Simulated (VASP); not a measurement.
Input of a VASP 6.6.1 run:

The input INCAR:

```
SYSTEM = PtSe2
ALGO = Normal
DIPOL = 0.5 0.5 0.299
EDIFF = 1E-7
EDIFFG = -0.005
ENCUT = 500
GGA = CA
GGA_COMPAT = .FALSE.
IBRION = 2
IDIPOL = 3
ISIF = 3
ISMEAR = -1
LASPH = .TRUE.
LATTICE_CONSTRAINTS = .TRUE. .TRUE. .FALSE.
LCHARG = .FALSE.
LDIPOL = .TRUE.
LREAL = .FALSE.
LWAVE = .FALSE.
NELM = 120
NELMDL = -8
NELMIN = 4
NSW = 80
PREC = Accurate
SIGMA = 0.02
```

The input KPOINTS:

```
k-points
0
G
  12 12 1
  0 0 0
```

POSCAR

```
PtSe2
1.0
    3.7481639879      0.0000000000      0.0000000000
   -1.8740819939      3.2460052310      0.0000000000
    0.0000000000      0.0000000000     30.0620632936
Pt Se
1 2
Direct
    0.0000000000      0.0000000000      0.2993806484
    0.3333333333      0.6666666667      0.3428856157
    0.6666666667      0.3333333333      0.2558756811
```

Potentials or basis: VASP PAW LDA potentials, release 64 (Pt, Se).

Run with:

```sh
$ cat potpaw_LDA.64/Pt/POTCAR potpaw_LDA.64/Se/POTCAR > POTCAR
$ mpirun -np 1 vasp_std > vasp.out
```

(1) What does it give for the band gap on the k mesh?

(2) Predict the relaxed cell.

## Answers

(1) 1.37 eV (least direct gap 1.63 eV).

(2) a = 3.675 Å, b = 3.675 Å, c = 30.062 Å, α = 90.00°, β = 90.00°, γ = 120.00°.

Caveat: the relaxation moved the vacuum too, so the length across it says nothing of the material; spin-orbit coupling is left out, which moves the levels of the heavy elements.

Cost: the LDA cell relaxation behind this (3 atoms in its input) needed 5 min on one MPI rank of Intel Xeon 6975P-C (Granite Rapids). The host was shared, so the time is rough.
